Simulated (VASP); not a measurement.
# InTe4 (Pm-3m) in VASP: notebook

InTe4 is run at these levels: PBE; tasks: single point, relaxation of cell and atoms.

Everything below comes from runs of VASP 6.6.1. Logs are shortened: lines on timing, memory, paths and dates and some standing lists are left out, and cuts for length are marked.

### 1 The cell of the first run

It takes space group Pm-3m (No. 221, cubic). Conventional cell: a = 5.849 Å, b = 5.849 Å, c = 5.849 Å, α = 90.00°, β = 90.00°, γ = 90.00°. In (site symmetry m-3m) has 20 Te at 4.14 to 5.07 Å within 5.4 Å. Te (site symmetry 4/mmm) has 2 Te at 2.92 Å within 3.9 Å. Te (site symmetry m-3m) has 6 Te at 2.92 Å within 3.9 Å.

The cell was generated, and may not be a known phase.

### 2 Single point, PBE

INCAR reads:

```
PREC = Accurate
ENCUT = 520
EDIFF = 1E-7
ISMEAR = 0
SIGMA = 0.1
LREAL = F
LASPH = T
NELM = 100
ALGO = Normal
ISIF = 2
LWAVE = F
LCHARG = F
GGA = PE
NBANDS = 26
```

KPOINTS reads:

```
Automatic mesh
0
Gamma
  4 4 4
```

POSCAR reads:

```
InTe4
1.0
    5.8493716000      0.0000000000      0.0000000000
    0.0000000000      5.8493716000      0.0000000000
    0.0000000000      0.0000000000      5.8493716000
In Te
1 4
Direct
    0.5000000000      0.5000000000      0.5000000000
    0.5000000000      0.0000000000      0.0000000000
    0.0000000000      0.5000000000      0.0000000000
    0.0000000000      0.0000000000      0.5000000000
    0.0000000000      0.0000000000      0.0000000000
```

Potentials or basis: VASP PAW PBE potentials, release 64 (In_d, Te).

Run with:

```
cat potpaw_PBE.64/In_d/POTCAR potpaw_PBE.64/Te/POTCAR > POTCAR
mpirun -np 1 vasp_std > vasp.out
```

OUTCAR:

```text
PREC = Accurate
   ENCUT = 520
   EDIFF = 1E-7
   ISMEAR = 0
   LREAL = F
   LASPH = T
   NELM = 100
   ISIF = 2
   GGA = PE

 ion  position               nearest neighbor table
   1  0.500  0.500  0.500-
   2  0.500  0.000  0.000-   5 2.92   5 2.92
   3  0.000  0.500  0.000-   5 2.92   5 2.92
   4  0.000  0.000  0.500-   5 2.92   5 2.92
   5  0.000  0.000  0.000-   2 2.92   3 2.92   4 2.92   4 2.92   3 2.92   2 2.92

  LATTYP: Found a simple cubic cell.
 ALAT       =     5.8493716000

  Lattice vectors:

 A1 = (   5.8493716000,   0.0000000000,   0.0000000000)
 A2 = (   0.0000000000,   5.8493716000,   0.0000000000)
 A3 = (   0.0000000000,   0.0000000000,   5.8493716000)

Analysis of symmetry for initial positions (statically):
=====================================================================
 Subroutine PRICEL returns:
 Original cell was already a primitive cell.

 Routine SETGRP: Setting up the symmetry group for a
 simple cubic supercell.

 Subroutine GETGRP returns: Found 48 space group operations
 (whereof 48 operations were pure point group operations)
 out of a pool of 48 trial point group operations.

The static configuration has the point symmetry O_h .

Analysis of symmetry for dynamics (positions and initial velocities):
=====================================================================
 Subroutine PRICEL returns:
 Original cell was already a primitive cell.

 Routine SETGRP: Setting up the symmetry group for a
 simple cubic supercell.

 Subroutine GETGRP returns: Found 48 space group operations
 (whereof 48 operations were pure point group operations)
 out of a pool of 48 trial point group operations.

The dynamic configuration has the point symmetry O_h .

 Subroutine INISYM returns: Found 48 space group operations
 (whereof 48 operations are pure point group operations),
 and found     1 'primitive' translations

----------------------------------------------------------------------------------------

                                     Primitive cell

  volume of cell :     200.1371

  direct lattice vectors                    reciprocal lattice vectors
     5.849371600  0.000000000  0.000000000     0.170958535  0.000000000  0.000000000
     0.000000000  5.849371600  0.000000000     0.000000000  0.170958535  0.000000000
     0.000000000  0.000000000  5.849371600     0.000000000  0.000000000  0.170958535

  length of vectors
     5.849371600  5.849371600  5.849371600     0.170958535  0.170958535  0.170958535

  position of ions in fractional coordinates (direct lattice)
     0.500000000  0.500000000  0.500000000
     0.500000000  0.000000000  0.000000000
     0.000000000  0.500000000  0.000000000
     0.000000000  0.000000000  0.500000000
     0.000000000  0.000000000  0.000000000

  ion indices of the primitive-cell ions
   primitive index   ion index
                 1           1
                 2           2
                 3           3
                 4           4
                 5           5

----------------------------------------------------------------------------------------

 KPOINTS: Automatic mesh

Automatic generation of k-mesh.
 Grid dimensions read from file:
 generate k-points for:    4    4    4

 Generating k-lattice:

  Cartesian coordinates                     Fractional coordinates (reciprocal lattice)
     0.042739634  0.000000000  0.000000000     0.250000000  0.000000000  0.000000000
     0.000000000  0.042739634  0.000000000     0.000000000  0.250000000  0.000000000
     0.000000000  0.000000000  0.042739634     0.000000000  0.000000000  0.250000000

  Length of vectors
     0.042739634  0.042739634  0.042739634

  Shift w.r.t. Gamma in fractional coordinates (k-lattice)
     0.000000000  0.000000000  0.000000000

 Subroutine IBZKPT returns following result:
 ===========================================

 Found     10 irreducible k-points:

 Following reciprocal coordinates:
            Coordinates               Weight
  0.000000  0.000000  0.000000      1.000000
  0.250000  0.000000  0.000000      6.000000
  0.500000  0.000000  0.000000      3.000000
  0.250000  0.250000  0.000000     12.000000
  0.500000  0.250000  0.000000     12.000000
  0.500000  0.500000  0.000000      3.000000
  0.250000  0.250000  0.250000      8.000000
  0.500000  0.250000  0.250000     12.000000
  0.500000  0.500000  0.250000      6.000000
  0.500000  0.500000  0.500000      1.000000
   k-points           NKPTS =     10   k-points in BZ     NKDIM =     10   number of bands    NBANDS=     26
   number of dos      NEDOS =    301   number of ions     NIONS =      5
   total plane-waves  NPLWV = 110592
   dimension x,y,z NGX =    48 NGY =   48 NGZ =   48
   dimension x,y,z NGXF=    96 NGYF=   96 NGZF=   96
   ions per type =               1   4
   NGX,Y,Z   is equivalent  to a cutoff of  13.64, 13.64, 13.64 a.u.
   NGXF,Y,Z  is equivalent  to a cutoff of  27.28, 27.28, 27.28 a.u.
 SYSTEM =  unknown system
   PREC   = accura    normal or accurate (medium, high low for compatibility)
   ISTART =      0    job   : 0-new  1-cont  2-samecut
   ICHARG =      2    charge: 1-file 2-atom 10-const
   ISPIN  =      1    spin polarized calculation?
   LNONCOLLINEAR =      F non collinear calculations
   LSORBIT =      F    spin-orbit coupling
   LASPH  =      T    aspherical Exc in radial PAW
   ENCUT  =  520.0 eV  38.22 Ry    6.18 a.u.  10.88 10.88 10.88*2*pi/ulx,y,z
   NELM   =    100;   NELMIN=  2; NELMDL= -5     # of ELM steps
   EDIFF  = 0.1E-06   stopping-criterion for ELM
   LREAL  =      F    real-space projection
   EDIFFG = 0.1E-05   stopping-criterion for IOM
   NSW    =      0    number of steps for IOM
   IBRION =     -1    ionic relax: 0-MD 1-quasi-New 2-CG
   NFREE  =      0    steps in history (QN), initial steepest desc. (CG)
   ISIF   =      2    stress and relaxation
   ISYM   =      2    0-nonsym 1-usesym 2-fastsym
   POTIM  = 0.5000    time-step for ionic-motion
   TEBEG  =    0.0;   TEEND  =   0.0 temperature during run
   PSTRESS=    0.0 pullay stress
   NELECT =      37.0000    total number of electrons
   NUPDOWN=      -1.0000    fix difference up-down
   EMIN   =  10.00;   EMAX   =-10.00  energy-range for DOS
   EFERMI =   0.00;   METHOD = LEGACY
   ISMEAR =     0;   SIGMA  =   0.10  broadening in eV -4-tet -1-fermi 0-gaus
   EFERMI_NEDOS =   21; number of points for ismear=-14 and -15
   IALGO  =     38    algorithm
   IMIX   =      4    mixing-type and parameters
     AMIX     =   0.40;   BMIX     =  1.00
     AMIX_MAG =   1.60;   BMIX_MAG =  1.00
  volume/ion in A,a.u.               =      40.03       270.12
  Fermi-wavevector in a.u.,A,eV,Ry     =   0.932609  1.762375 11.833793  0.869759
  Thomas-Fermi vector in A             =   2.059224
   LORBIT       =      0    0 simple, 1 ext, 2 COOP (PROOUT), +10 PAW based schemes
   GGA     = PE    functional components
   LHFCALC =     F    Hartree Fock is set to
   AEXX    =    0.0000 exact exchange contribution
   IVDW    =     0    specifies the selected vdW correction
   LEPSILON=     F    determine dielectric tensor
   LRPA    =     F    only Hartree local field effects (RPA)
 non-spin polarized calculation
 Gauss-broadening in eV      SIGMA  =   0.10
  energy-cutoff  :      520.00
  volume of cell :      200.14
 maximum number of plane-waves:      5449
 NGX is ok and might be reduce to    48

 number of electron      36.9999994 magnetization

 Free energy of the ion-electron system (eV)
  ---------------------------------------------------
  ext. energy  EPLUGINS =         0.00000000
  ---------------------------------------------------
  free energy    TOTEN  =       -13.52881683 eV

  energy without entropy =      -13.49786172  energy(sigma->0) =      -13.51333928

 E-fermi :   3.5228     XC(G=0):  -8.2930

 val. band max:        3.5174225199   @ k =   0.2500   0.2500   0.2500
 cond. band min:       3.5751301060   @ k =   0.5000   0.5000   0.2500
 fundamental gap:      0.0577075861
 Fermi energy:         3.5228371890

 k-point     1 :       0.0000    0.0000    0.0000
  band No.  band energies     occupation
      1     -10.6501      2.00000
      2     -10.6501      2.00000
      3     -10.6491      2.00000
      4     -10.6491      2.00000
      5     -10.6491      2.00000
      6      -9.4803      2.00000
[... 18 lines left out ...]
     25       7.8148      0.00000
     26       8.3992      0.00000

 k-point     2 :       0.2500    0.0000    0.0000
  band No.  band energies     occupation
      1     -10.6499      2.00000
      2     -10.6496      2.00000
      3     -10.6493      2.00000
      4     -10.6493      2.00000
      5     -10.6491      2.00000
      6      -9.3582      2.00000
[... 18 lines left out ...]
     25       8.5800      0.00000
     26       8.6065      0.00000

 k-point     3 :       0.5000    0.0000    0.0000
  band No.  band energies     occupation
      1     -10.6498      2.00000
      2     -10.6495      2.00000
      3     -10.6495      2.00000
      4     -10.6491      2.00000
      5     -10.6491      2.00000
      6      -9.2093      2.00000
[... 18 lines left out ...]
     25       8.5392      0.00000
     26       8.5392      0.00000

 k-point     4 :       0.2500    0.2500    0.0000
  band No.  band energies     occupation
      1     -10.6498      2.00000
      2     -10.6496      2.00000
      3     -10.6493      2.00000
      4     -10.6493      2.00000
      5     -10.6493      2.00000
      6      -9.2274      2.00000
[... 18 lines left out ...]
     25       8.4725      0.00000
     26       8.8487      0.00000
[... 90 lines left out ...]
      1     -10.6503      2.00000
      2     -10.6500      2.00000
      3     -10.6496      2.00000
      4     -10.6491      2.00000
      5     -10.6487      2.00000
      6      -8.9070      2.00000
[... 18 lines left out ...]
     25       6.9695      0.00000
     26       9.7095      0.00000

 k-point     9 :       0.5000    0.5000    0.2500
  band No.  band energies     occupation
      1     -10.6508      2.00000
      2     -10.6500      2.00000
      3     -10.6500      2.00000
      4     -10.6488      2.00000
      5     -10.6484      2.00000
      6      -8.6964      2.00000
[... 18 lines left out ...]
     25       6.9655      0.00000
     26      10.2483      0.00000

 k-point    10 :       0.5000    0.5000    0.5000
  band No.  band energies     occupation
      1     -10.6506      2.00000
      2     -10.6506      2.00000
      3     -10.6506      2.00000
      4     -10.6483      2.00000
      5     -10.6483      2.00000
      6      -8.4312      2.00000
[... 18 lines left out ...]
     25       7.3031      0.00000
     26       9.7849      0.00000

------------------------ aborting loop because EDIFF is reached ----------------------------------------

  FORCE on cell =-STRESS in cart. coord.  units (eV):
  Direction    XX          YY          ZZ          XY          YZ          ZX
  --------------------------------------------------------------------------------------
  -------------------------------------------------------------------------------------
  Total        0.2658319      0.2658319      0.2658319     -0.0000000     -0.0000000      0.0000000
  in kB        2.1280900      2.1280900      2.1280900     -0.0000000     -0.0000000      0.0000000
  external PRESSURE =       2.1280900 kB  Pullay stress =       0.0000000 kB

 VOLUME and BASIS-vectors are now :
 -----------------------------------------------------------------------------
  energy-cutoff  :      520.00
  volume of cell :      200.14
      direct lattice vectors                 reciprocal lattice vectors
     5.849371600  0.000000000  0.000000000     0.170958535  0.000000000  0.000000000
     0.000000000  5.849371600  0.000000000     0.000000000  0.170958535  0.000000000
     0.000000000  0.000000000  5.849371600     0.000000000  0.000000000  0.170958535

 POSITION                                       TOTAL-FORCE (eV/Angst)
 -----------------------------------------------------------------------------------
      2.92469      2.92469      2.92469         0.000000      0.000000      0.000000
      2.92469      0.00000      0.00000         0.000000      0.000000      0.000000
      0.00000      2.92469      0.00000         0.000000      0.000000      0.000000
      0.00000      0.00000      2.92469         0.000000      0.000000      0.000000
      0.00000      0.00000      0.00000         0.000000      0.000000      0.000000
 -----------------------------------------------------------------------------------
    total drift:                                0.000000     -0.000000     -0.000000

  FREE ENERGIE OF THE ION-ELECTRON SYSTEM (eV)
  ---------------------------------------------------
  free  energy   TOTEN  =       -13.5288168342 eV

  energy  without entropy=      -13.4978617192  energy(sigma->0) =      -13.51333928
```

Wall time 51 s (1 thread of AMD EPYC 7R13 (Zen 3), shared host); peak memory 0.3 GiB.

What came out:

| Quantity | Value |
| --- | --- |
| Free energy | -13.5288 eV |
| Pressure | 0.2 GPa |
| Band gap on the k mesh | zero (an odd number of electrons rules out a gap without spin polarisation) |

Caveat: spin-orbit coupling is left out, which moves the levels of the heavy elements; an odd number of electrons without spin polarisation forces a metal; a magnetic or distorted state may lie lower.

### 3 Single point, PBE

INCAR reads:

```
  PREC = Accurate
  ENCUT = 520
  EDIFF = 1E-6
  ISMEAR = 0
  SIGMA = 0.1
  LREAL = False
  LASPH = True
  NELM = 60
  ALGO = Normal
  ISIF = 2
  LWAVE = False
  LCHARG = True
  GGA = PE
  LELF = True
  LVHAR = True
  NBANDS = 26
```

KPOINTS reads:

```
Automatic mesh
0
Gamma
  6 6 6
```

POSCAR: that of step 2 with these lines changed.

```diff
@@ -2,5 +2,5 @@
 1.0
-    5.8493716000      0.0000000000      0.0000000000
-    0.0000000000      5.8493716000      0.0000000000
-    0.0000000000      0.0000000000      5.8493716000
+    5.8464818994      0.0000000000      0.0000000000
+    0.0000000000      5.8464818994      0.0000000000
+    0.0000000000      0.0000000000      5.8464818994
 In Te
```

Potentials or basis: VASP PAW PBE potentials, release 64 (In_d, Te).

Run with:

```
cat potpaw_PBE.64/In_d/POTCAR potpaw_PBE.64/Te/POTCAR > POTCAR
mpirun -np 1 vasp_std > vasp.out
```

Wall time 87 s (1 thread of AMD EPYC 7R13 (Zen 3), shared host); peak memory 0.33 GiB.

Results (log left out):

```
Free energy            : -13.6482 eV
Pressure               : 0.0 GPa
Band gap on the k mesh : zero (an odd number of electrons rules out a gap without spin polarisation)
```

Levels at points of the mesh, in eV from the Fermi level:
```
           k point  band 16  band 17  band 18  band 19  band 20  band 21  band 22  band 23
(0.00, 0.00, 0.00)    -0.74    -0.46    -0.46    -0.46     3.73     3.73     3.73     4.27
(0.50, 0.00, 0.00)    -0.78    -0.53    -0.45    -0.45     0.71     2.15     3.12     3.12
(0.50, 0.50, 0.00)    -1.08    -0.94    -0.43    -0.43     0.01     0.60     2.22     3.45
(0.50, 0.50, 0.50)    -1.03    -0.92    -0.92     0.54     0.62     0.62     0.62     3.84
```

Caveat: spin-orbit coupling is left out, which moves the levels of the heavy elements; an odd number of electrons without spin polarisation forces a metal; a magnetic or distorted state may lie lower.

### 4 Relaxation of cell and atoms, PBE

INCAR reads:

```
SYSTEM = InTe4
PREC = Accurate
ENCUT = 600
EDIFF = 1E-6
ISMEAR = 0
SIGMA = 0.1
LREAL = .False.
LASPH = .True.
NELM = 100
ALGO = Normal
ISIF = 3
LWAVE = .False.
LCHARG = .False.
GGA = PE
IBRION = 2
NSW = 90
EDIFFG = -0.04
```

KPOINTS reads:

```
regular mesh
0
Gamma
  4 4 4
  0 0 0
```

POSCAR: that of step 3 with these lines changed.

```diff
@@ -2,5 +2,5 @@
 1.0
-    5.8464818994      0.0000000000      0.0000000000
-    0.0000000000      5.8464818994      0.0000000000
-    0.0000000000      0.0000000000      5.8464818994
+    5.8493716000      0.0000000000      0.0000000000
+    0.0000000000      5.8493716000      0.0000000000
+    0.0000000000      0.0000000000      5.8493716000
 In Te
```

Run with:

```
cat potpaw_PBE.64/In_d/POTCAR potpaw_PBE.64/Te/POTCAR > POTCAR
mpirun -np 1 vasp_std > vasp.out
```

Wall time 66 s (1 thread of AMD EPYC 7R13 (Zen 3), shared host); peak memory 0.32 GiB.

The run converged. Its results:

```yaml
Free_energy: -13.5300 eV
Relaxed_volume: 40.34 Å³/atom
Relaxed_cell: a = 5.865 Å, b = 5.865 Å, c = 5.865 Å, α = 90.00°, β = 90.00°, γ = 90.00°
Space_group_after_relaxing_to_0.1_Å: Pm-3m (No. 221)
Energy_gained_by_relaxing: 0.2 meV/atom
Ionic_steps: 2
Pressure_after_relaxing: 0.0 GPa
Band_gap_on_the_k_mesh: zero (an odd number of electrons rules out a gap without spin polarisation)
```

The path:
| step | energy change (eV) | largest force (eV/Å) | pressure (GPa) | volume (Å³) |
| --- | --- | --- | --- | --- |
| 1 | 0.0000 | 0.0000 | 0.22 | 200.14 |
| 2 | -0.0011 | 0.0000 | 0.01 | 201.70 |

Final structure:
```
In Te
1.0
     5.86458    0.00000    0.00000
     0.00000    5.86458    0.00000
     0.00000    0.00000    5.86458
In Te
1 4
Cartesian
  2.9323 2.9323 2.9323
  2.9323 0.0000 0.0000
  0.0000 2.9323 0.0000
  0.0000 0.0000 2.9323
  0.0000 0.0000 0.0000
```

Levels at points of the mesh, in eV from the Fermi level:
| k point | band 16 | band 17 | band 18 | band 19 | band 20 | band 21 | band 22 |
| --- | --- | --- | --- | --- | --- | --- | --- |
| (0.00, 0.00, 0.00) | -0.74 | -0.47 | -0.47 | -0.47 | 3.66 | 3.66 | 3.66 |
| (0.50, 0.00, 0.00) | -0.78 | -0.48 | -0.46 | -0.46 | 0.71 | 2.09 | 3.05 |
| (0.50, 0.50, 0.00) | -1.07 | -0.88 | -0.37 | -0.37 | 0.05 | 0.57 | 2.16 |
| (0.50, 0.50, 0.50) | -0.94 | -0.86 | -0.86 | 0.56 | 0.59 | 0.59 | 0.59 |

Caveat: spin-orbit coupling is left out, which moves the levels of the heavy elements; an odd number of electrons without spin polarisation forces a metal; a magnetic or distorted state may lie lower.

(Part 1 of 2 ends here.)

The gap in the log of VASP goes by the Fermi energy; the results here count the filled bands.